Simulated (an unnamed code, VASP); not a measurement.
## LaScN2 in VASP and in the unnamed code

```xyz
4
Lattice="3.5712 0.0000 0.0000 0.0000 3.5712 0.0000 0.0000 0.0000 5.0033" Properties=species:S:1:pos:R:3 pbc="T T T"
Sc    0.0000    0.0000    0.0000
N     0.0000    0.0000    2.5016
N     1.7856    1.7856    0.0000
La    1.7856    1.7856    2.5016
```

Alike in both runs: task single point; functional PBE; k mesh 6 × 6 × 4; occupations fermi-dirac, width 0.02 eV; no spin polarisation.

|  | VASP | unnamed code |
| --- | --- | --- |
| version | VASP 6.6.1 | unnamed code |
| potentials or method | VASP PAW PBE potentials, release 64 (Sc_sv, N, La) | plane waves, PAW |
| plane-wave cutoff (eV) | 520 | 420 |
| valence electrons in the cell | 32 | 32 |

|  | VASP | unnamed code | unnamed code less VASP |
| --- | --- | --- | --- |
| pressure (GPa) | -4.0 | -3.9 | +0.09 |

The functional is the same, so the differences come from potentials, cutoffs and numerics.

Neither program's run includes spin-orbit coupling.

Run times:

- unnamed code: 1.3 s of wall time on 2 threads of an Arm Neoverse V2, started by `dft run input.yaml --threads 2 --pin off --max-ram 2764MiB --backend cpu --events-out ev --progress --plain --runs-dir out`.

Each run was timed once on a shared host, so it is rough. A run may also have computed things that aren't shown. The unnamed code was a development build.
